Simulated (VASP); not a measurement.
Wanted: the native input for a VASP 6.6.1 run.

| Quantity | Value |
| --- | --- |
| Task | single point |
| Functional | HSE06 |
| Potentials or basis | VASP PAW PBE potentials, release 64 (Sn_d, H) |
| Cutoff | 400 eV |
| k mesh | 4 × 4 × 4 |
| Occupations | fermi-dirac, width 0.02 eV |
| Spin | no spin polarisation |
| Dipole correction | no |
| Grid for exact exchange (PRECFOCK) | Normal |
| Further INCAR settings | ALGO = Normal; EDIFF = 1e-06; NBANDS = 15 |
| Share of exact exchange | 0.25 |
| Screening parameter | 0.2079 1/Å |

SnH2:

```
CELL_PARAMETERS angstrom
0.00000 2.65451 2.65451
2.65451 0.00000 2.65451
2.65451 2.65451 0.00000
ATOMIC_POSITIONS crystal
Sn 0.00000 0.00000 0.00000
H 0.25000 0.25000 0.25000
H 0.75000 0.75000 0.75000
```

One way to write it, as run:

POSCAR

```
SnH2
1.0
    0.0000000000      2.6545080109      2.6545080109
    2.6545080109      0.0000000000      2.6545080109
    2.6545080109      2.6545080109      0.0000000000
Sn H
1 2
Direct
    0.0000000000      0.0000000000      0.0000000000
    0.2500000000      0.2500000000      0.2500000000
    0.7500000000      0.7500000000      0.7500000000
```

INCAR.step1

```
  PREC = Accurate
  ENCUT = 400
  EDIFF = 1E-5
  ISMEAR = -1
  SIGMA = 0.02
  LREAL = F
  LASPH = T
  NELM = 120
  ALGO = Normal
  ISIF = 2
  LWAVE = T
  LCHARG = F
  GGA = PE
  NBANDS = 15
  GGA_COMPAT = F
```

INCAR.step2

```
  PREC = Accurate
  ENCUT = 400
  EDIFF = 1E-6
  ISMEAR = -1
  SIGMA = 0.02
  LREAL = F
  LASPH = T
  NELM = 120
  ALGO = Normal
  ISIF = 2
  LWAVE = F
  LCHARG = F
  GGA = PE
  LHFCALC = T
  HFSCREEN = 0.2079
  PRECFOCK = Normal
  ISTART = 1
  NBANDS = 15
  GGA_COMPAT = F
```

KPOINTS

```
Automatic mesh
0
Gamma
  4 4 4
```

Potentials or basis: VASP PAW PBE potentials, release 64 (Sn_d, H).

The run is started by

```bash
$ cat potpaw_PBE.64/Sn_d/POTCAR potpaw_PBE.64/H/POTCAR > POTCAR
$ cp INCAR.step1 INCAR
$ mpirun -np 1 vasp_std > vasp.out
$ cp INCAR.step2 INCAR
$ mpirun -np 1 vasp_std > vasp.out
```

It gave:

- Pressure: -1.9 GPa
- Band gap on the k mesh: zero (bands 8 and 9 overlap by 6.14 eV)

Caveat: the k points lie up to 0.51 Å⁻¹ apart, too coarse for converged energies and pressures of a metal; the structure was generated, so it needn't be the stable form of SnH2; the PAW data sets were made with another functional, which shifts forces and pressure a little; spin-orbit coupling is left out, which moves the levels of the heavy elements.

Run time: 4.8 min on 1 thread of Intel Xeon 8481C (shared host), peak memory 0.24 GiB.
